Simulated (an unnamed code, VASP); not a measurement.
## Two plane-wave programs on MgH2

```
CELL_PARAMETERS angstrom
2.81606 0.00000 0.00000
-1.40803 2.43878 0.00000
0.00000 0.00000 8.87641
ATOMIC_POSITIONS crystal
Mg 0.33333 0.66667 0.37500
Mg 0.66667 0.33333 0.87500
H 0.33333 0.66667 0.00000
H 0.66667 0.33333 0.50000
H 0.00000 0.00000 0.25000
H 0.00000 0.00000 0.75000
```

Alike in both runs: task relaxation of cell and atoms; functional PBE; k mesh 6 × 6 × 2; occupations gaussian, width 0.1 eV; no spin polarisation.

|  | VASP | unnamed code |
| --- | --- | --- |
| version | VASP 6.6.1 | unnamed code |
| potentials or method | VASP PAW PBE potentials, release 64 (Mg, H), cutoff 600 eV | scalar-relativistic, plane waves, PAW |
| valence electrons in the cell | 8 | 24 |

```tsv
	VASP	unnamed code	unnamed code less VASP
gap on the k mesh at the Fermi level, each at its own relaxed structure (eV)	4.36	4.30	-0.059
relaxed volume (Å³/atom)	12.45	12.31	-0.144
relaxed length of the cell vector where the two differ most in proportion (Å)	9.486	9.347	-0.1389
```

VASP's potentials hold 8 valence electrons a cell and the unnamed code's 24, so a difference there can come from the potentials and not from the codes.

The k mesh is coarse, so the values compare programs but aren't converged. Noted on VASP's run: the volume moved by over 15 %.

How long it took:

- unnamed code: 8.2 s of wall time on 1 thread of an Arm Neoverse V2, started by `dft run input.yaml --threads 1 --pin off --max-ram 2560MiB --backend cpu --events-out ev --progress --plain --runs-dir out`.

Each run was timed once on a shared host, so it is rough. The unnamed code's time covers its whole relaxation, of 6 steps. The unnamed code was a development build. These times show the scale of the cost.
